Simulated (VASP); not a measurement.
Set up this calculation in VASP 6.6.1, as the native input.

| Item | Value |
| --- | --- |
| Task | single point |
| Functional | r2SCAN |
| Potentials or basis | VASP PAW PBE potentials, release 64 (Ga_d, P) |
| Cutoff | 550 eV |
| k mesh | 10 × 10 × 10 |
| Occupations | gaussian, width 0.01 eV |
| Spin | no spin polarisation |
| Dipole correction | no |
| Further INCAR settings | ALGO = Normal; EDIFF = 1e-06; NBANDS = 16 |

GaP:

```
Ga P
1.0
     0.00000    2.65030    2.65030
     2.65030    0.00000    2.65030
     2.65030    2.65030    0.00000
Ga P
1 1
Direct
  0.00000 0.00000 0.00000
  0.25000 0.25000 0.25000
```

The input as run:

POSCAR

```
GaP
1.0
    0.0000000000      2.6503045514      2.6503045514
    2.6503045514      0.0000000000      2.6503045514
    2.6503045514      2.6503045514      0.0000000000
Ga P
1 1
Direct
    0.0000000000      0.0000000000      0.0000000000
    0.2500000000      0.2500000000      0.2500000000
```

INCAR.step1

```
PREC     = Accurate       # precision mode
ENCUT    = 550            # plane-wave cutoff, eV
ISMEAR   = 0              # smearing method
SIGMA    = 0.01           # smearing width, eV
LREAL    = F              # projectors in reciprocal space
LASPH    = T              # aspherical terms in the spheres
NELM     = 120            # most SCF steps
NBANDS   = 16             # bands
GGA      = PE             # functional
ALGO     = Normal         # electronic algorithm
EDIFF    = 1E-5           # SCF threshold, eV
LWAVE    = T              # write WAVECAR
LCHARG   = F              # write CHGCAR
GGA_COMPAT= F
```

INCAR.step2

```
PREC     = Accurate       # precision mode
ENCUT    = 550            # plane-wave cutoff, eV
EDIFF    = 1E-6           # SCF threshold, eV
ISMEAR   = 0              # smearing method
SIGMA    = 0.01           # smearing width, eV
LREAL    = F              # projectors in reciprocal space
LASPH    = T              # aspherical terms in the spheres
NELM     = 120            # most SCF steps
ALGO     = Normal         # electronic algorithm
ISIF     = 2              # what is computed and relaxed
LWAVE    = F              # write WAVECAR
LCHARG   = F              # write CHGCAR
METAGGA  = R2SCAN         # meta-GGA
LMIXTAU  = T            
NBANDS   = 16             # bands
ISTART   = 1            
GGA_COMPAT= F
```

KPOINTS

```
Automatic mesh
0
Gamma
  10 10 10
```

Potentials or basis: VASP PAW PBE potentials, release 64 (Ga_d, P).

Run with:

```sh
$ cat potpaw_PBE.64/Ga_d/POTCAR potpaw_PBE.64/P/POTCAR > POTCAR
$ cp INCAR.step1 INCAR
$ mpirun -np 1 vasp_std > vasp.out
$ cp INCAR.step2 INCAR
$ mpirun -np 1 vasp_std > vasp.out
```

Results of the run:

| Property | Result |
| --- | --- |
| Pressure | 8.9 GPa |
| Band gap on the k mesh | 1.71 eV (least direct gap 3.09 eV) |

Caveat: the cell stands under pressure; the PAW data sets were made with another functional, which shifts forces and pressure a little.

Wall time 120 s on 1 thread of Intel(R) Xeon(R) Processor (Emerald Rapids) (shared host), peak memory 0.19 GiB.
